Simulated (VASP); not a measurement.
# CsH (P1) in VASP: notebook, part 2 of 2

VASP 6.6.1.

## 3. Single point, PBE

INCAR

```
SYSTEM = CsH
PREC = Accurate ; ENCUT = 520
EDIFF = 1E-7 ; ISMEAR = -1
SIGMA = 0.19 ; LREAL = .FALSE.
LASPH = .TRUE. ; NELM = 80
ALGO = Normal ; ISIF = 2
LWAVE = .FALSE. ; LCHARG = .FALSE.
GGA = PE ; NBANDS = 18
```

KPOINTS

```
regular mesh
0
G
  6 6 2
  0 0 0
```

POSCAR

```
CsH
1.0
    5.3394202767     -0.0000000001      0.0000000000
   -2.6697101383      4.6240736011      0.0000000000
    0.0000000000      0.0000000000      6.3516047824
Cs H
2 2
Direct
    0.3546728707      0.6954195105     -0.0708776782
    0.6462155633      0.3051722619      0.4447787759
    0.2946873062      0.6041878311      0.5206841599
    0.5881508510      0.3177804090      0.9993491751
```

Potentials or basis: VASP PAW PBE potentials, release 64 (Cs_sv, H).

The run is started by

```console
> cat potpaw_PBE.64/Cs_sv/POTCAR potpaw_PBE.64/H/POTCAR > POTCAR
> mpirun -np 1 vasp_std > vasp.out
```

OUTCAR:

```text
SYSTEM = CsH
   PREC = Accurate
   ENCUT = 520
   EDIFF = 1E-7
   ISMEAR = -1
   LREAL = .FALSE.
   LASPH = .TRUE.
   NELM = 80
   ISIF = 2
   GGA = PE

 ion  position               nearest neighbor table
   1  0.355  0.695  0.929-
   2  0.646  0.305  0.445-
   3  0.295  0.604  0.521-
   4  0.588  0.318  0.999-

  LATTYP: Found a hexagonal cell.
 ALAT       =     5.3394202767
 C/A-ratio  =     1.1895682402

  Lattice vectors:

 A1 = (   5.3394202767,  -0.0000000001,   0.0000000000)
 A2 = (  -2.6697101383,   4.6240736011,   0.0000000000)
 A3 = (   0.0000000000,   0.0000000000,   6.3516047824)

Analysis of symmetry for initial positions (statically):
=====================================================================
 Subroutine PRICEL returns:
 Original cell was already a primitive cell.

 Routine SETGRP: Setting up the symmetry group for a
 hexagonal supercell.

 Subroutine GETGRP returns: Found  1 space group operations
 (whereof  1 operations were pure point group operations)
[... 165 lines left out ...]
  energy without entropy =       -8.75421907  energy(sigma->0) =       -8.75532013

 E-fermi :   0.8266     XC(G=0):  -6.3251

 val. band max:       -0.5340246712   @ k =  -0.3333   0.5000   0.5000
 cond. band min:       2.2572328266   @ k =   0.0000   0.3333   0.0000
 fundamental gap:      2.7912574978
 Fermi energy:         0.8265716007

 k-point     1 :       0.0000    0.0000    0.0000
  band No.  band energies     occupation
      1     -21.8880      2.00000
      2     -21.7129      2.00000
      3      -9.0165      2.00000
      4      -8.7852      2.00000
      5      -8.6792      2.00000
      6      -8.5511      2.00000
[... 481 lines left out ...]
      5      -8.6821      2.00000
      6      -8.6109      2.00000
[... 10 lines left out ...]
     17       5.6348      0.00000
     18       5.8079      0.00000

 [... further k-points ...]

------------------------ aborting loop because EDIFF is reached ----------------------------------------

  FORCE on cell =-STRESS in cart. coord.  units (eV):
  Direction    XX          YY          ZZ          XY          YZ          ZX
  --------------------------------------------------------------------------------------
  -------------------------------------------------------------------------------------
  Total        0.0202481      0.2825139      1.9805563     -0.3069474      0.2034560      0.1706694
  in kB        0.2068673      2.8863444     20.2346390     -3.1359727      2.0786373      1.7436690
  external PRESSURE =       7.7759502 kB  Pullay stress =       0.0000000 kB

 VOLUME and BASIS-vectors are now :
 -----------------------------------------------------------------------------
  energy-cutoff  :      520.00
  volume of cell :      156.82
      direct lattice vectors                 reciprocal lattice vectors
     5.339420277 -0.000000000  0.000000000     0.187286250  0.108129767  0.000000000
    -2.669710138  4.624073601  0.000000000     0.000000000  0.216259534  0.000000000
     0.000000000  0.000000000  6.351604782     0.000000000  0.000000000  0.157440526

 POSITION                                       TOTAL-FORCE (eV/Angst)
 -----------------------------------------------------------------------------------
      0.03718      3.21567      5.90142        -0.174475     -0.075237      0.537094
      2.63570      1.41114      2.82506        -0.013336     -0.043550      0.168296
     -0.03955      2.79381      3.30718        -0.011149      0.043732     -0.522141
      2.29200      1.46944      6.34747         0.198960      0.075056     -0.183249
 -----------------------------------------------------------------------------------
    total drift:                               -0.000134     -0.000095      0.000251

  FREE ENERGIE OF THE ION-ELECTRON SYSTEM (eV)
  ---------------------------------------------------
  free  energy   TOTEN  =        -8.7564211941 eV

  energy  without entropy=       -8.7542190736  energy(sigma->0) =       -8.75532013
```

OSZICAR:

```text
N       E                     dE             d eps       ncg     rms          rms(c)
DAV:   1     0.129552486638E+03    0.12955E+03   -0.74098E+03  1440   0.866E+02
DAV:   2     0.359316783877E+01   -0.12596E+03   -0.12104E+03  1832   0.156E+02
DAV:   3    -0.106243869218E+02   -0.14218E+02   -0.14189E+02  1780   0.619E+01
DAV:   4    -0.108100597693E+02   -0.18567E+00   -0.18563E+00  1876   0.827E+00
DAV:   5    -0.108113714710E+02   -0.13117E-02   -0.13116E-02  1854   0.670E-01    0.578E+00
DAV:   6    -0.907784760785E+01    0.17335E+01   -0.20064E+00  1530   0.433E+00    0.249E+00
DAV:   7    -0.868842400209E+01    0.38942E+00   -0.25610E+00  1590   0.423E+00    0.115E+00
DAV:   8    -0.878586837045E+01   -0.97444E-01   -0.37113E-01  1522   0.197E+00    0.830E-01
DAV:   9    -0.875294667006E+01    0.32922E-01   -0.14865E-01  1656   0.115E+00    0.149E-01
DAV:  10    -0.875492573440E+01   -0.19791E-02   -0.12549E-02  1636   0.361E-01    0.933E-02
DAV:  11    -0.875661452085E+01   -0.16888E-02   -0.19008E-03  1530   0.195E-01    0.697E-02
DAV:  12    -0.875639878911E+01    0.21573E-03   -0.12827E-03  1694   0.101E-01    0.930E-03
DAV:  13    -0.875641958588E+01   -0.20797E-04   -0.84696E-05  1552   0.397E-02    0.293E-03
DAV:  14    -0.875642064365E+01   -0.10578E-05   -0.39522E-06  2176   0.720E-03    0.280E-03
DAV:  15    -0.875642112147E+01   -0.47782E-06   -0.15502E-06  1548   0.592E-03    0.795E-04
DAV:  16    -0.875642119408E+01   -0.72613E-07   -0.24805E-07  1264   0.216E-03
   1 F= -.87564212E+01 E0= -.87553201E+01  d E =-.220212E-02
```

Wall time 3 min (1 thread of Intel Xeon 8259CL, shared host); peak memory 0.3 GiB.

Results:

| Property | Result |
| --- | --- |
| Free energy | -8.7564 eV |
| Pressure | 0.8 GPa |
| Largest force | 0.570 eV/Å |
| Band gap on the k mesh | 2.79 eV (least direct gap 2.80 eV) |

Forces in eV/Å, atoms in the order of the input:
```
Cs  -0.174 -0.075  0.537
Cs  -0.013 -0.044  0.168
H   -0.011  0.044 -0.522
H    0.199  0.075 -0.183
```

Caveat: the k points lie up to 0.49 Å⁻¹ apart; the atoms stand as in a frame of molecular dynamics; spin-orbit coupling is left out, which moves the levels of the heavy elements.

## 4. Single point, PBE

INCAR

```
  PREC = Accurate
  ENCUT = 520
  EDIFF = 1E-6
  ISMEAR = -1
  SIGMA = 0.19
  LREAL = F
  LASPH = T
  NELM = 80
  ALGO = Normal
  ISIF = 2
  LWAVE = F
  LCHARG = T
  GGA = PE
  LELF = T
  LVHAR = T
  NBANDS = 18
```

KPOINTS

```
Automatic mesh
0
Gamma
  6 6 2
```

POSCAR

```
CsH
1.0
    5.3394202767     -0.0000000001      0.0000000000
   -2.6697101383      4.6240736011      0.0000000000
    0.0000000000      0.0000000000      6.3516047824
Cs H
2 2
Direct
    0.3642873618      0.7091857273     -0.0738855795
    0.6349470617      0.2907267738      0.4486329200
    0.4430801522      0.6790138460      0.4415443177
    0.6578670780      0.3325221726      0.9669176862
```

The run is started by

```console
> cat potpaw_PBE.64/Cs_sv/POTCAR potpaw_PBE.64/H/POTCAR > POTCAR
> mpirun -np 1 vasp_std > vasp.out
```

Run time: 2.8 min. Hardware: 1 thread of Intel Xeon 8259CL, shared host; peak memory 0.3 GiB.

Results (log left out):

- Free energy: -8.8044 eV
- Pressure: 0.5 GPa
- Largest force: 0.369 eV/Å
- Band gap on the k mesh: 2.60 eV

Forces in eV/Å, atoms in the order of the input:
```
Cs  -0.005 -0.251  0.164
Cs   0.321  0.104 -0.060
H   -0.369  0.004  0.005
H    0.053  0.143 -0.109
```

Stress tensor (GPa, compression positive):
```
 0.06 -0.69 -0.02
-0.69  1.15  0.02
-0.02  0.02  0.41
```

Levels at points of the mesh, in eV from the valence-band top:
| k point | band 7 | band 8 | band 9 | band 10 | band 11 | band 12 | band 13 | band 14 |
| --- | --- | --- | --- | --- | --- | --- | --- | --- |
| (0.00, 0.00, 0.00) | -8.00 | -7.93 | -1.52 | -0.98 | 3.43 | 4.17 | 4.40 | 4.73 |
| (0.50, 0.00, 0.00) | -8.06 | -8.00 | -0.98 | -0.78 | 2.89 | 3.53 | 4.32 | 5.12 |
| (0.00, 0.50, 0.00) | -8.20 | -8.13 | -0.65 | -0.38 | 2.62 | 4.00 | 4.38 | 4.54 |
| (0.50, 0.50, 0.00) | -8.15 | -8.08 | -0.72 | -0.39 | 2.76 | 3.63 | 4.24 | 4.37 |
| (0.00, 0.00, 0.50) | -8.18 | -8.07 | -0.86 | -0.81 | 3.26 | 3.82 | 3.98 | 4.22 |
| (0.50, 0.00, 0.50) | -8.09 | -8.04 | -0.62 | -0.38 | 2.74 | 2.98 | 4.55 | 4.83 |
| (0.00, 0.50, 0.50) | -7.98 | -7.95 | -0.25 | -0.04 | 2.71 | 2.82 | 4.25 | 4.50 |
| (0.50, 0.50, 0.50) | -8.01 | -7.98 | -0.31 | 0.00 | 2.60 | 2.73 | 4.33 | 4.57 |

Caveat: the k points lie up to 0.49 Å⁻¹ apart; the atoms stand as in a frame of molecular dynamics; spin-orbit coupling is left out, which moves the levels of the heavy elements.

## 5. Single point, PBE

INCAR

```
SYSTEM = CsH
PREC = Accurate
ENCUT = 520
EDIFF = 1E-6
ISMEAR = -1
SIGMA = 0.146
LREAL = .False.
LASPH = .True.
NELM = 60
ALGO = Normal
ISIF = 2
LWAVE = .False.
LCHARG = .False.
GGA = PE
NBANDS = 18
```

KPOINTS

```
regular mesh
0
Gamma
  6 6 2
  0 0 0
```

POSCAR

```
CsH
1.0
    5.3394202767     -0.0000000001      0.0000000000
   -2.6697101383      4.6240736011      0.0000000000
    0.0000000000      0.0000000000      6.3516047824
Cs H
2 2
Direct
    0.3529247175      0.6774628326     -0.0621287082
    0.6477801871      0.3240545306      0.4382171271
    0.2273543369      0.4765084188      0.3569951339
    0.6796926831      0.3234107259      0.8746306155
```

The run is started by

```console
> cat potpaw_PBE.64/Cs_sv/POTCAR potpaw_PBE.64/H/POTCAR > POTCAR
> mpirun -np 1 vasp_std > vasp.out
```

Run time: 2.8 min. Hardware: 1 thread of Intel Xeon 8259CL, shared host; peak memory 0.3 GiB.

It converged, with:

```
Free energy            : -8.7010 eV
Pressure               : 0.8 GPa
Largest force          : 0.341 eV/Å
Band gap on the k mesh : 2.57 eV
```

Forces on the atoms (eV/Å):
```
Cs  -0.015 -0.130 -0.199
Cs   0.066 -0.236 -0.237
H   -0.029  0.274  0.156
H   -0.022  0.092  0.281
```

Stress tensor (GPa, compression positive):
```
 1.05 -0.10  0.06
-0.10 -0.15 -0.27
 0.06 -0.27  1.48
```

Levels at points of the mesh, in eV from the valence-band top:
| k point | band 7 | band 8 | band 9 | band 10 | band 11 | band 12 | band 13 | band 14 |
| --- | --- | --- | --- | --- | --- | --- | --- | --- |
| (0.00, 0.00, 0.00) | -8.01 | -7.94 | -1.50 | -0.83 | 3.13 | 4.34 | 4.65 | 4.73 |
| (0.50, 0.00, 0.00) | -8.12 | -8.05 | -0.72 | -0.29 | 2.68 | 3.40 | 4.07 | 4.61 |
| (0.00, 0.50, 0.00) | -8.17 | -8.00 | -0.90 | -0.62 | 2.77 | 3.69 | 4.35 | 4.91 |
| (0.50, 0.50, 0.00) | -8.17 | -8.08 | -0.72 | -0.27 | 2.64 | 3.60 | 4.18 | 4.75 |
| (0.00, 0.00, 0.50) | -8.20 | -8.04 | -0.84 | -0.72 | 3.09 | 3.74 | 4.02 | 4.09 |
| (0.50, 0.00, 0.50) | -8.05 | -8.02 | -0.28 | -0.02 | 2.59 | 2.80 | 4.59 | 4.71 |
| (0.00, 0.50, 0.50) | -8.07 | -7.97 | -0.70 | -0.23 | 2.71 | 3.30 | 4.48 | 4.53 |
| (0.50, 0.50, 0.50) | -8.02 | -7.98 | -0.33 | 0.00 | 2.57 | 2.88 | 4.50 | 4.57 |

Caveat: the k points lie up to 0.49 Å⁻¹ apart; the atoms stand as in a frame of molecular dynamics; spin-orbit coupling is left out, which moves the levels of the heavy elements. A k mesh can miss the band edges.

## 6. The runs side by side

| cell | smearing | gap on the mesh (eV) | pressure (GPa) | largest force (eV/Å) |
| --- | --- | --- | --- | --- |
| as given, atomic positions A | fermi-dirac 0.19 eV | 2.61 | 1.1 | 1.05 |
| as given, atomic positions B | fermi-dirac 0.19 eV | 2.79 | 0.8 | 0.57 |
| as given, atomic positions C | fermi-dirac 0.19 eV | 2.60 | 0.5 | 0.37 |
| as given, atomic positions D | fermi-dirac 0.146 eV | 2.57 | 0.8 | 0.34 |

Alike in all rows: task single point; level PBE; potentials or basis VASP PAW PBE potentials, release 64 (Cs_sv, H); no spin polarisation; k mesh 6 × 6 × 2; cutoff (eV) 520.

Caveats: all runs use coarse meshes; the atoms stand as in a frame of molecular dynamics; spin-orbit coupling is left out, which moves the levels of the heavy elements; forces of over 1 eV/Å act on the atoms, so gaps and moduli don't describe the material at rest (at least some runs).

Absolute energies hang on the potentials; compare differences alone.
